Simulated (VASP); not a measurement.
# TiB18N18 (a cell with a defect) in VASP: a series of runs

Runs on TiB18N18 (a cell with a defect). Level: PBE. Tasks: single point.

Program: VASP 6.6.1. These are calculated values, not measurements. Logs are shortened: lines on timing, memory, paths and dates and some standing lists are left out, and cuts for length are marked.

**1. The cell of the first run**

The cell holds a defect, 37 atoms: a = 7.465 Å, b = 7.465 Å, c = 6.495 Å, α = 90.00°, β = 90.00°, γ = 120.00°.

**2. Single point, PBE**

Contents of INCAR:

```
PREC = Accurate
ENCUT = 520
EDIFF = 1E-6
ISMEAR = -1
SIGMA = 0.01
LREAL = Auto
LASPH = T
NELM = 120
ALGO = Normal
ISIF = 2
LWAVE = F
LCHARG = F
GGA = PE
NBANDS = 102
GGA_COMPAT = F
```

Contents of KPOINTS:

```
Automatic mesh
0
Gamma
  1 1 1
  0.25 0.25 0.25
```

Contents of POSCAR:

```
TiB18N18
1.0
    7.4650312800      0.0000000000      0.0000000000
   -3.7325156400      6.4649067300      0.0000000000
    0.0000000000      0.0000000000      6.4954828800
B N Ti
18 18 1
Direct
    0.1110481934      0.2173968872      0.2346266480
    0.2158270065      0.1091653021      0.7675672434
    0.1147863370      0.5533772291      0.2446973626
    0.2157503956      0.4494718105      0.7601023631
    0.1147612576      0.8843251878      0.2488609477
    0.2168818443      0.7798859949      0.7563457677
    0.4512003723      0.2172150746      0.2412025835
    0.5521120881      0.1132884133      0.7567635583
    0.4510943366      0.5575388541      0.2337442760
    0.5558630499      0.4492728426      0.7670236934
    0.4500076360      0.8867917467      0.2449996434
    0.5521327034      0.7823384305      0.7525332731
    0.7816769644      0.2182785831      0.2455435480
    0.8829284920      0.1130078202      0.7527142432
    0.7839808758      0.5536400261      0.2485771103
    0.8852426917      0.4483826511      0.7558208174
    0.7816479464      0.8866690403      0.2462914962
    0.8852760976      0.7800149733      0.7551320717
    0.1067752558      0.2242636783      0.7658541109
    0.2261570461      0.1079919530      0.2358270053
    0.1060952325      0.5595755620      0.7575150277
    0.2258247667      0.4422131620      0.2274458874
    0.1056886614      0.8883060133      0.7605696228
    0.2262223846      0.7753232349      0.2501711363
    0.4411302728      0.2245006458      0.7742126847
    0.5608549666      0.1071114952      0.2436856335
    0.4407864101      0.5586929875      0.7658734841
    0.5601447498      0.4424378430      0.2352913699
    0.4406795323      0.8913399884      0.7510816991
    0.5612361325      0.7783977749      0.2409215666
    0.7740766322      0.2247306054      0.7511028463
    0.8901338308      0.1073217407      0.2420431390
    0.7767767510      0.5593523733      0.7593626223
    0.8928330814      0.4419338366      0.2503235138
    0.7740378041      0.8914255541      0.7479425840
    0.8928484053      0.7752213078      0.2533999301
    0.3335523257      0.3333652756      0.5007652611
```

Potentials or basis: VASP PAW PBE potentials, release 64 (B, N, Ti_sv).

Started as:

```bash
> cat potpaw_PBE.64/B/POTCAR potpaw_PBE.64/N/POTCAR potpaw_PBE.64/Ti_sv/POTCAR > POTCAR
> mpirun -np 1 vasp_std > vasp.out
```

OUTCAR:

```text
PREC = Accurate
   ENCUT = 520
   EDIFF = 1E-6
   ISMEAR = -1
   LREAL = Auto
   LASPH = T
   NELM = 120
   ISIF = 2
   GGA = PE

 ion  position               nearest neighbor table
   1  0.111  0.217  0.235-  32 1.43  20 1.45  22 1.45  37 2.25
   2  0.216  0.109  0.768-  23 1.43  19 1.45  25 1.46  37 2.26
   3  0.115  0.553  0.245-  24 1.44  34 1.44  22 1.44
   4  0.216  0.449  0.760-  21 1.42  27 1.46  19 1.46  37 2.26
   5  0.115  0.884  0.249-  24 1.43  36 1.44  20 1.45
   6  0.217  0.780  0.756-  23 1.42  21 1.42  29 1.45
   7  0.451  0.217  0.241-  26 1.42  20 1.46  28 1.46  37 2.26
   8  0.552  0.113  0.757-  29 1.44  31 1.44  25 1.44
   9  0.451  0.558  0.234-  30 1.43  28 1.45  22 1.46  37 2.26
  10  0.556  0.449  0.767-  33 1.43  27 1.45  25 1.45  37 2.25
  11  0.450  0.887  0.245-  30 1.42  26 1.42  24 1.45
  12  0.552  0.782  0.753-  29 1.43  35 1.43  27 1.45
  13  0.782  0.218  0.246-  32 1.42  26 1.43  34 1.45
  14  0.883  0.113  0.753-  31 1.43  35 1.43  19 1.45
  15  0.784  0.554  0.249-  34 1.43  36 1.43  28 1.45
  16  0.885  0.448  0.756-  33 1.42  21 1.43  31 1.45
  17  0.782  0.887  0.246-  30 1.43  32 1.43  36 1.44
  18  0.885  0.780  0.755-  23 1.43  33 1.43  35 1.44
  19  0.107  0.224  0.766-   2 1.45  14 1.45   4 1.46  37 2.26
  20  0.226  0.108  0.236-   5 1.45   1 1.45   7 1.46  37 2.26
  21  0.106  0.560  0.758-   4 1.42   6 1.42  16 1.43
  22  0.226  0.442  0.227-   3 1.44   1 1.45   9 1.46  37 2.26
  23  0.106  0.888  0.761-   6 1.42  18 1.43   2 1.43
  24  0.226  0.775  0.250-   5 1.43   3 1.44  11 1.45
  25  0.441  0.225  0.774-   8 1.44  10 1.45   2 1.46  37 2.26
  26  0.561  0.107  0.244-   7 1.42  11 1.42  13 1.43
  27  0.441  0.559  0.766-  12 1.45  10 1.45   4 1.46  37 2.26
  28  0.560  0.442  0.235-   9 1.45  15 1.45   7 1.46  37 2.26
  29  0.441  0.891  0.751-  12 1.43   8 1.44   6 1.45
  30  0.561  0.778  0.241-  11 1.42  17 1.43   9 1.43
  31  0.774  0.225  0.751-  14 1.43   8 1.44  16 1.45
  32  0.890  0.107  0.242-  13 1.42  17 1.43   1 1.43
  33  0.777  0.559  0.759-  16 1.42  18 1.43  10 1.43
  34  0.893  0.442  0.250-  15 1.43   3 1.44  13 1.45
  35  0.774  0.891  0.748-  14 1.43  12 1.43  18 1.44
  36  0.893  0.775  0.253-  15 1.43   5 1.44  17 1.44
  37  0.334  0.333  0.501-  10 2.25   1 2.25  20 2.26  27 2.26   2 2.26   9 2.26  22 2.26  25 2.26
                            19 2.26  28 2.26   4 2.26   7 2.26

  LATTYP: Found a hexagonal cell.
 ALAT       =     7.4650312800
 C/A-ratio  =     0.8701213212

  Lattice vectors:

 A1 = (   7.4650312800,   0.0000000000,   0.0000000000)
 A2 = (  -3.7325156400,   6.4649067300,   0.0000000000)
 A3 = (   0.0000000000,   0.0000000000,   6.4954828800)

Analysis of symmetry for initial positions (statically):
=====================================================================
 Subroutine PRICEL returns:
 Original cell was already a primitive cell.

 Routine SETGRP: Setting up the symmetry group for a
 hexagonal supercell.

 Subroutine GETGRP returns: Found  1 space group operations
 (whereof  1 operations were pure point group operations)
 out of a pool of 24 trial point group operations.

The static configuration has the point symmetry C_1 .

Analysis of symmetry for dynamics (positions and initial velocities):
=====================================================================
 Subroutine PRICEL returns:
 Original cell was already a primitive cell.

 Routine SETGRP: Setting up the symmetry group for a
 hexagonal supercell.

 Subroutine GETGRP returns: Found  1 space group operations
 (whereof  1 operations were pure point group operations)
 out of a pool of 24 trial point group operations.

The dynamic configuration has the point symmetry C_1 .

 Subroutine INISYM returns: Found  1 space group operations
 (whereof  1 operations are pure point group operations),
 and found     1 'primitive' translations

----------------------------------------------------------------------------------------

                                     Primitive cell

  volume of cell :     313.4768

  direct lattice vectors                    reciprocal lattice vectors
     7.465031280  0.000000000  0.000000000     0.133957912  0.077340636  0.000000000
    -3.732515640  6.464906730  0.000000000     0.000000000  0.154681273  0.000000000
     0.000000000  0.000000000  6.495482880     0.000000000  0.000000000  0.153953142

  length of vectors
     7.465031280  7.465031281  6.495482880     0.154681273  0.154681273  0.153953142

  position of ions in fractional coordinates (direct lattice)
     0.111048193  0.217396887  0.234626648
     0.215827006  0.109165302  0.767567243
     0.114786337  0.553377229  0.244697363
     0.215750396  0.449471811  0.760102363
     0.114761258  0.884325188  0.248860948
     0.216881844  0.779885995  0.756345768
[... 29 lines left out ...]
     0.892848405  0.775221308  0.253399930
     0.333552326  0.333365276  0.500765261

  ion indices of the primitive-cell ions
   primitive index   ion index
                 1           1
                 2           2
                 3           3
                 4           4
                 5           5
                 6           6
[... 29 lines left out ...]
                36          36
                37          37

----------------------------------------------------------------------------------------

 KPOINTS: Automatic mesh

Automatic generation of k-mesh.
 Grid dimensions read from file:
 generate k-points for:    1    1    1

 Generating k-lattice:

  Cartesian coordinates                     Fractional coordinates (reciprocal lattice)
     0.133957912  0.077340636  0.000000000     1.000000000  0.000000000  0.000000000
     0.000000000  0.154681273  0.000000000     0.000000000  1.000000000  0.000000000
     0.000000000  0.000000000  0.153953142     0.000000000  0.000000000  1.000000000

  Length of vectors
     0.154681273  0.154681273  0.153953142

  Shift w.r.t. Gamma in fractional coordinates (k-lattice)
     0.250000000  0.250000000  0.250000000

 Subroutine IBZKPT returns following result:
 ===========================================

 Found      6 irreducible k-points:

 Following reciprocal coordinates:
            Coordinates               Weight
  0.250000  0.250000  0.250000      2.000000
 -0.250000  0.500000  0.250000      2.000000
  0.500000  0.250000  0.250000      2.000000
 -0.250000 -0.250000  0.250000      2.000000
  0.250000  0.500000  0.250000      2.000000
  0.500000 -0.250000  0.250000      2.000000
   k-points           NKPTS =      6   k-points in BZ     NKDIM =      6   number of bands    NBANDS=    102
   number of dos      NEDOS =    301   number of ions     NIONS =     37
   total plane-waves  NPLWV = 150528
   dimension x,y,z NGX =    56 NGY =   56 NGZ =   48
   dimension x,y,z NGXF=   112 NGYF=  112 NGZF=   96
   ions per type =              18  18   1
   NGX,Y,Z   is equivalent  to a cutoff of  12.47, 12.47, 12.29 a.u.
   NGXF,Y,Z  is equivalent  to a cutoff of  24.94, 24.94, 24.57 a.u.
 SYSTEM =  unknown system
   PREC   = accura    normal or accurate (medium, high low for compatibility)
   ISTART =      0    job   : 0-new  1-cont  2-samecut
   ICHARG =      2    charge: 1-file 2-atom 10-const
   ISPIN  =      1    spin polarized calculation?
   LNONCOLLINEAR =      F non collinear calculations
   LSORBIT =      F    spin-orbit coupling
   LASPH  =      T    aspherical Exc in radial PAW
   ENCUT  =  520.0 eV  38.22 Ry    6.18 a.u.  13.88 13.88 12.08*2*pi/ulx,y,z
   NELM   =    120;   NELMIN=  2; NELMDL= -5     # of ELM steps
   EDIFF  = 0.1E-05   stopping-criterion for ELM
   LREAL  =      T    real-space projection
   EDIFFG = 0.1E-04   stopping-criterion for IOM
   NSW    =      0    number of steps for IOM
   IBRION =     -1    ionic relax: 0-MD 1-quasi-New 2-CG
   NFREE  =      0    steps in history (QN), initial steepest desc. (CG)
   ISIF   =      2    stress and relaxation
   ISYM   =      2    0-nonsym 1-usesym 2-fastsym
   POTIM  = 0.5000    time-step for ionic-motion
   TEBEG  =    0.0;   TEEND  =   0.0 temperature during run
   PSTRESS=    0.0 pullay stress
   NELECT =     156.0000    total number of electrons
   NUPDOWN=      -1.0000    fix difference up-down
   EMIN   =  10.00;   EMAX   =-10.00  energy-range for DOS
   EFERMI =   0.00;   METHOD = LEGACY
   ISMEAR =    -1;   SIGMA  =   0.01  broadening in eV -4-tet -1-fermi 0-gaus
   EFERMI_NEDOS =   21; number of points for ismear=-14 and -15
   IALGO  =     38    algorithm
   IMIX   =      4    mixing-type and parameters
     AMIX     =   0.40;   BMIX     =  1.00
     AMIX_MAG =   1.60;   BMIX_MAG =  1.00
  volume/ion in A,a.u.               =       8.47        57.17
  Fermi-wavevector in a.u.,A,eV,Ry     =   1.297322  2.451584 22.899223  1.683045
  Thomas-Fermi vector in A             =   2.428722
   LORBIT       =      0    0 simple, 1 ext, 2 COOP (PROOUT), +10 PAW based schemes
   GGA     = PE    functional components
   LHFCALC =     F    Hartree Fock is set to
   AEXX    =    0.0000 exact exchange contribution
   IVDW    =     0    specifies the selected vdW correction
   LEPSILON=     F    determine dielectric tensor
   LRPA    =     F    only Hartree local field effects (RPA)
 non-spin polarized calculation
  energy-cutoff  :      520.00
  volume of cell :      313.48
 maximum number of plane-waves:      8452
   NGX = 27   NGY = 27   NGZ = 25

 number of electron     156.0000001 magnetization

 Free energy of the ion-electron system (eV)
  ---------------------------------------------------
  ext. energy  EPLUGINS =         0.00000000
  ---------------------------------------------------
  free energy    TOTEN  =      -320.62242776 eV

  energy without entropy =     -320.62242776  energy(sigma->0) =     -320.62242776

 E-fermi :   6.0966     XC(G=0): -10.5941

 val. band max:        5.7597483030   @ k =   0.5000   0.2500   0.2500
 cond. band min:       6.3771739602   @ k =  -0.2500   0.5000   0.2500
 fundamental gap:      0.6174256572
 Fermi energy:         6.0966485914

 k-point     1 :       0.2500    0.2500    0.2500
  band No.  band energies     occupation
      1     -50.6921      2.00000
      2     -27.8412      2.00000
      3     -26.8267      2.00000
      4     -26.7606      2.00000
      5     -14.5065      2.00000
      6     -14.2087      2.00000
[... 547 lines left out ...]
     89       9.6275      0.00000
     90       9.9033      0.00000
 [bands above 90 left out]

------------------------ aborting loop because EDIFF is reached ----------------------------------------

  FORCE on cell =-STRESS in cart. coord.  units (eV):
  Direction    XX          YY          ZZ          XY          YZ          ZX
  --------------------------------------------------------------------------------------
  -------------------------------------------------------------------------------------
  Total       33.1262518     32.0267325      9.5625820     -1.2755465      0.1064267      0.1003449
  in kB      169.3080249    163.6883897     48.8742851     -6.5193084      0.5439461      0.5128620
  external PRESSURE =     127.2902332 kB  Pullay stress =       0.0000000 kB

 VOLUME and BASIS-vectors are now :
 -----------------------------------------------------------------------------
  energy-cutoff  :      520.00
  volume of cell :      313.48
      direct lattice vectors                 reciprocal lattice vectors
     7.465031280  0.000000000  0.000000000     0.133957912  0.077340636  0.000000000
    -3.732515640  6.464906730  0.000000000     0.000000000  0.154681273  0.000000000
     0.000000000  0.000000000  6.495482880     0.000000000  0.000000000  0.153953142

 POSITION                                       TOTAL-FORCE (eV/Angst)
 -----------------------------------------------------------------------------------
      0.01754      1.40545      1.52401        -0.136228     -0.020676      0.004340
      1.20369      0.70574      4.98572         0.145094     -0.070070     -0.033866
     -1.20861      3.57753      1.58943        -0.217576      0.123408      0.015373
     -0.06708      2.90579      4.93723         0.124929     -0.084960      0.068592
     -2.44406      5.71708      1.61647        -0.216090      0.113382     -0.012477
     -1.29191      5.04189      4.91283         0.171470     -0.072896     -0.011389
[... 29 lines left out ...]
      3.77162      5.01173      1.64595         0.186116     -0.041911     -0.033795
      1.24569      2.15518      3.25271         0.001679      0.007407      0.001581
 -----------------------------------------------------------------------------------
    total drift:                                0.001796      0.000138      0.004910

  FREE ENERGIE OF THE ION-ELECTRON SYSTEM (eV)
  ---------------------------------------------------
  free  energy   TOTEN  =      -320.6224277620 eV

  energy  without entropy=     -320.6224277620  energy(sigma->0) =     -320.62242776
```

Run time: 5.5 min. Hardware: 1 thread of Intel Xeon (Emerald Rapids), shared host; peak memory 0.44 GiB.

Results:

```yaml
Free_energy: -320.6224 eV
Pressure: 12.7 GPa
Largest_force: 0.270 eV/Å
Band_gap_on_the_k_mesh: 0.62 eV
```

Forces in eV/Å, atoms in the order of the input:
```
B   -0.136 -0.021  0.004
B    0.145 -0.070 -0.034
B   -0.218  0.123  0.015
B    0.125 -0.085  0.069
B   -0.216  0.113 -0.012
B    0.171 -0.073 -0.011
B   -0.130  0.084 -0.066
B    0.219 -0.125 -0.017
B   -0.140  0.071  0.040
B    0.143  0.028 -0.006
B   -0.166  0.076  0.010
B    0.216 -0.113  0.015
B   -0.247  0.067 -0.003
B    0.217 -0.065  0.005
B   -0.222  0.067 -0.007
B    0.250 -0.061 -0.001
B   -0.148  0.122 -0.010
B    0.149 -0.122  0.008
N   -0.174  0.068  0.023
N    0.040 -0.087 -0.047
N   -0.260  0.031 -0.022
N    0.157 -0.001  0.023
N   -0.123  0.128  0.003
N    0.212 -0.156  0.018
N   -0.164 -0.012 -0.029
N    0.250 -0.035  0.027
N   -0.045  0.084  0.037
N    0.174 -0.075 -0.015
N   -0.218  0.159 -0.014
N    0.120 -0.132 -0.008
N   -0.217  0.074 -0.020
N    0.202 -0.124 -0.023
N   -0.195  0.125  0.026
N    0.219 -0.077  0.019
N   -0.182  0.048  0.034
N    0.186 -0.042 -0.034
Ti   0.002  0.007  0.002
```

Stress tensor (GPa, compression positive):
```
16.93 -0.65  0.05
-0.65 16.37  0.05
 0.05  0.05  4.89
```

**3. Single point, PBE**

Contents of INCAR:

```
SYSTEM = TiB18N18
ALGO = Normal
EDIFF = 1E-6
ENCUT = 520
GGA = PE
GGA_COMPAT = .FALSE.
ISIF = 2
ISMEAR = -1
LASPH = .TRUE.
LCHARG = .FALSE.
LREAL = Auto
LWAVE = .FALSE.
NBANDS = 102
NELM = 120
PREC = Accurate
SIGMA = 0.01
```

KPOINTS is that of step 2.

Contents of POSCAR:

```
TiB18N18
1.0
    7.4650312809      0.0000000000      0.0000000000
   -3.7325156404      6.4649067293      0.0000000000
    0.0000000000      0.0000000000      6.4954828800
B N Ti
18 18 1
Direct
    0.1173248149      0.2182703358      0.2462288681
    0.2166491418      0.1150777340      0.7571332615
    0.1173312878      0.5498699193      0.2459735937
    0.2143833105      0.4480964612      0.7541189056
    0.1195737731      0.8851631106      0.2493180815
    0.2166171871      0.7834136554      0.7573367189
    0.4504431372      0.2159054179      0.2497164234
    0.5482809961      0.1148820210      0.7574665301
    0.4467397659      0.5490616965      0.2340533945
    0.5472853774      0.4441668722      0.7690981107
    0.4504560751      0.8850094839      0.2445348274
    0.5471411619      0.7844828081      0.7595912346
    0.7857305052      0.2184336484      0.2458484692
    0.8835048625      0.1173420098      0.7536417308
    0.7868128853      0.5487912336      0.2433618162
    0.8835227745      0.4482845107      0.7586973325
    0.7866658289      0.8891222664      0.2340414563
    0.8872303755      0.7842660518      0.7690095173
    0.1054518522      0.2264543131      0.7500913142
    0.2285134392      0.1068273973      0.2534083682
    0.1055061940      0.5597252348      0.7529798428
    0.2257988440      0.4389169518      0.2417816996
    0.1081601692      0.8943945937      0.7614217617
    0.2284890722      0.7735602612      0.2505516954
    0.4370525222      0.2232763436      0.7623560075
    0.5619679556      0.1070159069      0.2510431738
    0.4383012919      0.5592987917      0.7659614725
    0.5617927961      0.4396585239      0.2373073525
    0.4374686698      0.8945374638      0.7577663632
    0.5613766692      0.7738551825      0.2260208262
    0.7720261433      0.2262844619      0.7523851846
    0.8969184579      0.1100238550      0.2409893994
    0.7725702118      0.5594466935      0.7767228010
    0.8964928469      0.4387528806      0.2454140265
    0.7721450983      0.8935865788      0.7657209327
    0.8956718421      0.7739672656      0.2370357132
    0.6669477616      0.6666566580      0.5014100685
```

Potentials or basis: VASP PAW PBE potentials, release 64 (B, N, Ti_sv).

Started as:

```bash
> cat potpaw_PBE.64/B/POTCAR potpaw_PBE.64/N/POTCAR potpaw_PBE.64/Ti_sv/POTCAR > POTCAR
> mpirun -np 1 vasp_std > vasp.out
```

Run time: 6.5 min. Hardware: 1 thread of Intel Xeon 8481C, shared host; peak memory 0.44 GiB.

The run converged. Its results:

| Quantity | Value |
| --- | --- |
| Free energy | -320.6152 eV |
| Pressure | 12.7 GPa |
| Largest force | 0.266 eV/Å |
| Band gap on the k mesh | 0.61 eV |

Forces on the atoms (eV/Å):
```
B   -0.145  0.117 -0.003
B    0.154 -0.135  0.001
B   -0.245  0.076  0.007
B    0.220 -0.082  0.002
B   -0.221  0.087 -0.006
B    0.248 -0.069 -0.009
B   -0.220  0.122 -0.014
B    0.160 -0.080 -0.015
B   -0.140 -0.022  0.002
B    0.145 -0.068 -0.024
B   -0.213  0.131  0.021
B    0.139 -0.092  0.059
B   -0.170  0.074  0.013
B    0.223 -0.116  0.012
B   -0.140  0.092 -0.055
B    0.214 -0.128 -0.017
B   -0.140  0.071  0.016
B    0.142  0.012 -0.009
N   -0.188  0.053  0.012
N    0.179 -0.054 -0.014
N   -0.219  0.082 -0.029
N    0.187 -0.117 -0.020
N   -0.185  0.116  0.023
N    0.210 -0.083  0.022
N   -0.107  0.130 -0.001
N    0.201 -0.173  0.011
N   -0.166  0.077  0.008
N    0.044 -0.084 -0.041
N   -0.251  0.035 -0.014
N    0.157  0.009  0.030
N   -0.201  0.170 -0.016
N    0.111 -0.129  0.001
N   -0.151 -0.008 -0.019
N    0.251 -0.033  0.017
N   -0.046  0.088  0.040
N    0.162 -0.073 -0.004
Ti   0.001  0.004  0.012
```

Stress tensor (GPa, compression positive):
```
16.90 -0.64  0.14
-0.64 16.32  0.00
 0.14  0.00  4.89
```

Levels at points of the mesh, in eV from the valence-band top:
| k point | band 74 | band 75 | band 76 | band 77 | band 78 | band 79 | band 80 | band 81 | band 82 | band 83 |
| --- | --- | --- | --- | --- | --- | --- | --- | --- | --- | --- |
| (0.25, 0.25, 0.25) | -3.34 | -3.30 | -2.99 | -0.11 | -0.03 | 0.62 | 2.02 | 2.26 | 2.28 | 2.53 |
